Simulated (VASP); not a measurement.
Write the native input for VASP 6.6.1 that does the following.

- Task: G0W0 quasiparticle levels
- Functional: r2SCAN
- Potentials or basis: VASP PAW PBE potentials, release 64 (Be_GW, Se_GW)
- Cutoff: 500 eV
- k mesh: 4 × 4 × 4
- Occupations: gaussian, width 0.01 eV
- Spin: no spin polarisation
- Dipole correction: no
- GW scheme: G0W0
- GW iterations: 1
- Cutoff of the response function: 60
- Frequency points: 48
- Empty bands: 30
- Further INCAR settings: ALGO = EVGW0; EDIFF = 1e-08; NBANDS = 34

The system is BeSe.

```
CELL_PARAMETERS angstrom
0.00000 2.58104 2.58104
2.58104 0.00000 2.58104
2.58104 2.58104 0.00000
ATOMIC_POSITIONS crystal
Be 0.00000 0.00000 0.00000
Se 0.25000 0.25000 0.25000
```

These files were run (other wordings do the same):

POSCAR

```
BeSe
1.0
    0.0000000000      2.5810355899      2.5810355899
    2.5810355899      0.0000000000      2.5810355899
    2.5810355899      2.5810355899      0.0000000000
Be Se
1 1
Direct
    0.0000000000      0.0000000000      0.0000000000
    0.2500000000      0.2500000000      0.2500000000
```

INCAR.step1

```
PREC = Accurate
ENCUT = 500
EDIFF = 1E-8
ISMEAR = 0
SIGMA = 0.01
LREAL = False
LASPH = True
NELM = 60
ALGO = Normal
LWAVE = True
LCHARG = False
METAGGA = R2SCAN
LMIXTAU = True
```

INCAR.step2

```
PREC = Accurate
ENCUT = 500
EDIFF = 1E-8
ISMEAR = 0
SIGMA = 0.01
LREAL = False
LASPH = True
NELM = 1
ALGO = Exact
LWAVE = True
LCHARG = False
METAGGA = R2SCAN
LMIXTAU = True
NBANDS = 34
LOPTICS = True
ISTART = 1
```

INCAR.step3

```
PREC = Accurate
ENCUT = 500
EDIFF = 1E-8
ISMEAR = 0
SIGMA = 0.01
LREAL = False
LASPH = True
ALGO = EVGW0
LWAVE = False
LCHARG = False
METAGGA = R2SCAN
LMIXTAU = True
NELMGW = 1
NBANDS = 34
ENCUTGW = 60
NOMEGA = 48
PRECFOCK = Fast
ISTART = 1
NBANDSGW = 12
```

KPOINTS

```
Automatic mesh
0
Gamma
  4 4 4
```

Potentials or basis: VASP PAW PBE potentials, release 64 (Be_GW, Se_GW).

Run with:

```bash
$ cat potpaw_PBE.64/Be_GW/POTCAR potpaw_PBE.64/Se_GW/POTCAR > POTCAR
$ cp INCAR.step1 INCAR
$ mpirun -np 1 vasp_std > vasp.out
$ cp INCAR.step2 INCAR
$ mpirun -np 1 vasp_std > vasp.out
$ cp INCAR.step3 INCAR
$ mpirun -np 1 vasp_std > vasp.out
```

Results of the run:

```
Band gap on the k mesh, mean-field level : 3.11 eV, indirect (least direct gap 5.02 eV)
Quasiparticle gap                        : 3.60 eV
Least direct quasiparticle gap           : 5.73 eV
```

Caveat: the k points lie up to 0.53 Å⁻¹ apart; bands, screening cutoff and mesh are small and nothing is extrapolated, so the quasiparticle values aren't converged.

Wall time 62 s on 1 thread of AMD EPYC 9R45 96-Core Processor (Zen 5), on a shared host, peak memory 0.28 GiB.
